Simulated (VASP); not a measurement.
# Ge (Fd-3m) in VASP: single point with PBE

Aim: the single point of Ge with PBE.

Everything below comes from runs of VASP 6.6.1. Logs are shortened: lines on timing, memory, paths and dates and some standing lists are left out, and cuts for length are marked.

## Step 1: The cell of the first run

It takes space group Fd-3m (No. 227, cubic). Conventional cell: a = 5.762 Å, b = 5.762 Å, c = 5.762 Å, α = 90.00°, β = 90.00°, γ = 90.00°. Within 3.3 Å of Ge (site symmetry -43m) lie 4 Ge at 2.49 Å.

## Step 2: Single point, PBE

POSCAR

```
Ge
1.0
    0.0000000000      2.8807770178      2.8807770178
    2.8807770178      0.0000000000      2.8807770178
    2.8807770178      2.8807770178      0.0000000000
Ge
2
Direct
    0.0000000000      0.0000000000      0.0000000000
    0.2500000000      0.2500000000      0.2500000000
```

INCAR.step1

```
PREC = Accurate ; ENCUT = 410
EDIFF = 1E-6 ; ISMEAR = 0
SIGMA = 0.1 ; LREAL = F
LASPH = T ; NELM = 120
ALGO = Normal ; ISIF = 2
LWAVE = F ; LCHARG = T
GGA = PE ; NBANDS = 21
GGA_COMPAT = F ; NEDOS = 2001
LORBIT = 11
```

KPOINTS.step1

```
Automatic mesh
0
Gamma
  12 12 12
```

INCAR.step2

```
PREC = Accurate ; ENCUT = 410
EDIFF = 1E-6 ; ISMEAR = -5
SIGMA = 0.1 ; LREAL = F
LASPH = T ; NELM = 120
ALGO = Normal ; ISIF = 2
LWAVE = F ; LCHARG = F
GGA = PE ; LORBIT = 11
NBANDS = 21 ; NEDOS = 2001
ICHARG = 11 ; GGA_COMPAT = F
```

KPOINTS.step2

```
Automatic mesh
0
Gamma
  18 18 18
```

Potentials or basis: VASP PAW PBE potentials, release 64 (Ge_d).

Run with:

```sh
cat potpaw_PBE.64/Ge_d/POTCAR > POTCAR
cp INCAR.step1 INCAR
cp KPOINTS.step1 KPOINTS
mpirun -np 1 vasp_std > vasp.out
cp INCAR.step2 INCAR
cp KPOINTS.step2 KPOINTS
mpirun -np 1 vasp_std > vasp.out
```

OUTCAR:

```text
PREC = Accurate
   ENCUT = 410
   EDIFF = 1E-6
   ISMEAR = -5
   LREAL = F
   LASPH = T
   NELM = 120
   ISIF = 2
   GGA = PE
   LORBIT = 11
   ICHARG = 11

 ion  position               nearest neighbor table
   1  0.000  0.000  0.000-   2 2.49   2 2.49   2 2.49   2 2.49
   2  0.250  0.250  0.250-   1 2.49   1 2.49   1 2.49   1 2.49

  LATTYP: Found a face centered cubic cell.
 ALAT       =     5.7615540356

  Lattice vectors:

 A1 = (   0.0000000000,   2.8807770178,   2.8807770178)
 A2 = (   2.8807770178,   0.0000000000,   2.8807770178)
 A3 = (   2.8807770178,   2.8807770178,   0.0000000000)

Analysis of symmetry for initial positions (statically):
=====================================================================
 Subroutine PRICEL returns:
 Original cell was already a primitive cell.

 Routine SETGRP: Setting up the symmetry group for a
 face centered cubic supercell.

 Subroutine GETGRP returns: Found 48 space group operations
 (whereof 24 operations were pure point group operations)
 out of a pool of 48 trial point group operations.

The static configuration has the point symmetry T_d .
 The point group associated with its full space group is O_h .

Analysis of symmetry for dynamics (positions and initial velocities):
=====================================================================
 Subroutine PRICEL returns:
 Original cell was already a primitive cell.

 Routine SETGRP: Setting up the symmetry group for a
 face centered cubic supercell.

 Subroutine GETGRP returns: Found 48 space group operations
 (whereof 24 operations were pure point group operations)
 out of a pool of 48 trial point group operations.

The dynamic configuration has the point symmetry T_d .
 The point group associated with its full space group is O_h .

 Subroutine INISYM returns: Found 48 space group operations
 (whereof 24 operations are pure point group operations),
 and found     1 'primitive' translations

----------------------------------------------------------------------------------------

                                     Primitive cell

  volume of cell :      47.8144

  direct lattice vectors                    reciprocal lattice vectors
     0.000000000  2.880777018  2.880777018    -0.173564284  0.173564284  0.173564284
     2.880777018  0.000000000  2.880777018     0.173564284 -0.173564284  0.173564284
     2.880777018  2.880777018  0.000000000     0.173564284  0.173564284 -0.173564284

  length of vectors
     4.074033929  4.074033929  4.074033929     0.300622158  0.300622158  0.300622158

  position of ions in fractional coordinates (direct lattice)
     0.000000000  0.000000000  0.000000000
     0.250000000  0.250000000  0.250000000

  ion indices of the primitive-cell ions
   primitive index   ion index
                 1           1
                 2           2

----------------------------------------------------------------------------------------

 KPOINTS: Automatic mesh

Automatic generation of k-mesh.
 Grid dimensions read from file:
 generate k-points for:   18   18   18

 Generating k-lattice:

  Cartesian coordinates                     Fractional coordinates (reciprocal lattice)
    -0.009642460  0.009642460  0.009642460     0.055555556  0.000000000  0.000000000
     0.009642460 -0.009642460  0.009642460     0.000000000  0.055555556  0.000000000
     0.009642460  0.009642460 -0.009642460     0.000000000  0.000000000  0.055555556

  Length of vectors
     0.016701231  0.016701231  0.016701231

  Shift w.r.t. Gamma in fractional coordinates (k-lattice)
     0.000000000  0.000000000  0.000000000

 TETIRR: Found    806 inequivalent tetrahedra from    34992

 Subroutine IBZKPT returns following result:
 ===========================================

 Found    195 irreducible k-points:

 Following reciprocal coordinates:
            Coordinates               Weight
  0.000000  0.000000  0.000000      1.000000
  0.055556  0.000000  0.000000      8.000000
  0.111111  0.000000  0.000000      8.000000
  0.166667  0.000000  0.000000      8.000000
  0.222222  0.000000  0.000000      8.000000
  0.277778  0.000000  0.000000      8.000000
[... 16 lines left out ...]
 -0.277778  0.055556  0.000000     24.000000
 -0.222222  0.055556  0.000000     24.000000
 [... further k-points ...]
   k-points           NKPTS =    195   k-points in BZ     NKDIM =    195   number of bands    NBANDS=     21
   number of dos      NEDOS =   2001   number of ions     NIONS =      2
   total plane-waves  NPLWV =  21952
   dimension x,y,z NGX =    28 NGY =   28 NGZ =   28
   dimension x,y,z NGXF=    56 NGYF=   56 NGZF=   56
   ions per type =               2
   NGX,Y,Z   is equivalent  to a cutoff of  11.43, 11.43, 11.43 a.u.
   NGXF,Y,Z  is equivalent  to a cutoff of  22.85, 22.85, 22.85 a.u.
 SYSTEM =  unknown system
   PREC   = accura    normal or accurate (medium, high low for compatibility)
   ISTART =      0    job   : 0-new  1-cont  2-samecut
   ICHARG =     11    charge: 1-file 2-atom 10-const
   ISPIN  =      1    spin polarized calculation?
   LNONCOLLINEAR =      F non collinear calculations
   LSORBIT =      F    spin-orbit coupling
   LASPH  =      T    aspherical Exc in radial PAW
   ENCUT  =  410.0 eV  30.13 Ry    5.49 a.u.   6.73  6.73  6.73*2*pi/ulx,y,z
   NELM   =    120;   NELMIN=  2; NELMDL=  0     # of ELM steps
   EDIFF  = 0.1E-05   stopping-criterion for ELM
   LREAL  =      F    real-space projection
   EDIFFG = 0.1E-04   stopping-criterion for IOM
   NSW    =      0    number of steps for IOM
   IBRION =     -1    ionic relax: 0-MD 1-quasi-New 2-CG
   NFREE  =      0    steps in history (QN), initial steepest desc. (CG)
   ISIF   =      2    stress and relaxation
   ISYM   =      2    0-nonsym 1-usesym 2-fastsym
   POTIM  = 0.5000    time-step for ionic-motion
   TEBEG  =    0.0;   TEEND  =   0.0 temperature during run
   PSTRESS=    0.0 pullay stress
   NELECT =      28.0000    total number of electrons
   NUPDOWN=      -1.0000    fix difference up-down
   EMIN   =  10.00;   EMAX   =-10.00  energy-range for DOS
   EFERMI =   0.00;   METHOD = LEGACY
   ISMEAR =    -5;   SIGMA  =   0.10  broadening in eV -4-tet -1-fermi 0-gaus
   EFERMI_NEDOS =   21; number of points for ismear=-14 and -15
   IALGO  =     38    algorithm
   IMIX   =      4    mixing-type and parameters
     AMIX     =   0.40;   BMIX     =  1.00
     AMIX_MAG =   1.60;   BMIX_MAG =  1.00
  volume/ion in A,a.u.               =      23.91       161.33
  Fermi-wavevector in a.u.,A,eV,Ry     =   1.369645  2.588253 25.523524  1.875926
  Thomas-Fermi vector in A             =   2.495501
   LORBIT       =     11    0 simple, 1 ext, 2 COOP (PROOUT), +10 PAW based schemes
   GGA     = PE    functional components
   LHFCALC =     F    Hartree Fock is set to
   AEXX    =    0.0000 exact exchange contribution
   IVDW    =     0    specifies the selected vdW correction
   LEPSILON=     F    determine dielectric tensor
   LRPA    =     F    only Hartree local field effects (RPA)
 non-spin polarized calculation
 Fermi weights with tetrahedron method with Bloechl corrections
  energy-cutoff  :      410.00
  volume of cell :       47.81
 maximum number of plane-waves:       934

 number of electron      27.9999983 magnetization

 Free energy of the ion-electron system (eV)
  ---------------------------------------------------
  ext. energy  EPLUGINS =         0.00000000
  ---------------------------------------------------
  free energy    TOTEN  =        -9.03795654 eV

  energy without entropy =       -9.03795654  energy(sigma->0) =       -9.03795654

 E-fermi :   4.4726     XC(G=0):  -9.6689

 val. band max:        4.4714151726   @ k =   0.0000   0.0000   0.0000
 cond. band min:       4.4714167572   @ k =   0.0000   0.0000   0.0000
 fundamental gap:      0.0000015846
 Fermi energy:         4.4725517162

 k-point     1 :       0.0000    0.0000    0.0000
  band No.  band energies     occupation
      1     -20.2665      2.00000
      2     -20.2665      2.00000
      3     -20.2665      2.00000
      4     -20.2341      2.00000
      5     -20.2341      2.00000
      6     -20.0520      2.00000
[... 13 lines left out ...]
     20      13.8132      0.00000
     21      13.8132      0.00000

 k-point     2 :       0.0556    0.0000    0.0000
  band No.  band energies     occupation
      1     -20.2684      2.00000
      2     -20.2684      2.00000
      3     -20.2662      2.00000
      4     -20.2320      2.00000
      5     -20.2320      2.00000
      6     -20.0556      2.00000
[... 13 lines left out ...]
     20      13.5175      0.00000
     21      13.5175      0.00000

 k-point     3 :       0.1111    0.0000    0.0000
  band No.  band energies     occupation
      1     -20.2724      2.00000
      2     -20.2724      2.00000
      3     -20.2647      2.00000
      4     -20.2264      2.00000
      5     -20.2264      2.00000
      6     -20.0615      2.00000
[... 13 lines left out ...]
     20      13.0683      0.00000
     21      13.0683      0.00000
[... 457 lines left out ...]
 k-point    23 :      -0.2778    0.0556    0.0000
  band No.  band energies     occupation
      1     -20.2868      2.00000
      2     -20.2844      2.00000
      3     -20.2548      2.00000
      4     -20.2076      2.00000
      5     -20.2006      2.00000
      6     -20.0849      2.00000
[... 13 lines left out ...]
     20      12.5019      0.00000
     21      13.6972      0.00000

 k-point    24 :      -0.2222    0.0556    0.0000
  band No.  band energies     occupation
      1     -20.2843      2.00000
      2     -20.2808      2.00000
      3     -20.2584      2.00000
      4     -20.2128      2.00000
      5     -20.2060      2.00000
      6     -20.0811      2.00000
[... 13 lines left out ...]
     20      12.4884      0.00000
     21      13.3094      0.00000

 [... further k-points ...]

------------------------ aborting loop because EDIFF is reached ----------------------------------------

  FORCE on cell =-STRESS in cart. coord.  units (eV):
  Direction    XX          YY          ZZ          XY          YZ          ZX
  --------------------------------------------------------------------------------------
  -------------------------------------------------------------------------------------
  Total       -0.2023558     -0.2023558     -0.2023558      0.0000000      0.0000000     -0.0000000
  in kB       -6.7805864     -6.7805864     -6.7805864      0.0000000      0.0000000     -0.0000000
  external PRESSURE =      -6.7805864 kB  Pullay stress =       0.0000000 kB

 VOLUME and BASIS-vectors are now :
 -----------------------------------------------------------------------------
  energy-cutoff  :      410.00
  volume of cell :       47.81
      direct lattice vectors                 reciprocal lattice vectors
     0.000000000  2.880777018  2.880777018    -0.173564284  0.173564284  0.173564284
     2.880777018  0.000000000  2.880777018     0.173564284 -0.173564284  0.173564284
     2.880777018  2.880777018  0.000000000     0.173564284  0.173564284 -0.173564284

 POSITION                                       TOTAL-FORCE (eV/Angst)
 -----------------------------------------------------------------------------------
      0.00000      0.00000      0.00000         0.000000      0.000000      0.000000
      1.44039      1.44039      1.44039        -0.000000     -0.000000     -0.000000
 -----------------------------------------------------------------------------------
    total drift:                                0.000000      0.000000     -0.000000

  FREE ENERGIE OF THE ION-ELECTRON SYSTEM (eV)
  ---------------------------------------------------
  free  energy   TOTEN  =        -9.0379565359 eV

  energy  without entropy=       -9.0379565359  energy(sigma->0) =       -9.03795654

 total charge

# of ion       s       p       d       tot
------------------------------------------
    1        1.136   1.209  10.015  12.361
    2        1.136   1.209  10.015  12.361
--------------------------------------------------
tot          2.273   2.417  20.031  24.721
```

It took 1.7 min on 1 thread of Intel Xeon 8481C, shared host; peak memory 0.23 GiB.

Results:

* Valence electrons inside the program's atomic spheres: Ge 12.36

Levels at points of the mesh, in eV from the Fermi level:
| k point | band 10 | band 11 | band 12 | band 13 | band 14 | band 15 | band 16 | band 17 | band 18 | band 19 |
| --- | --- | --- | --- | --- | --- | --- | --- | --- | --- | --- |
| (0.00, 0.00, 0.00) | -24.51 | -12.37 | -0.45 | 0.00 | 0.00 | 0.00 | 2.53 | 2.53 | 2.53 | 6.30 |
| (0.50, 0.00, 0.00) | -24.49 | -10.41 | -7.36 | -1.32 | -1.32 | 0.03 | 3.72 | 3.72 | 7.10 | 10.22 |
| (0.50, 0.50, 0.00) | -24.48 | -8.69 | -8.69 | -2.89 | -2.89 | 0.82 | 0.82 | 9.07 | 9.07 | 11.08 |
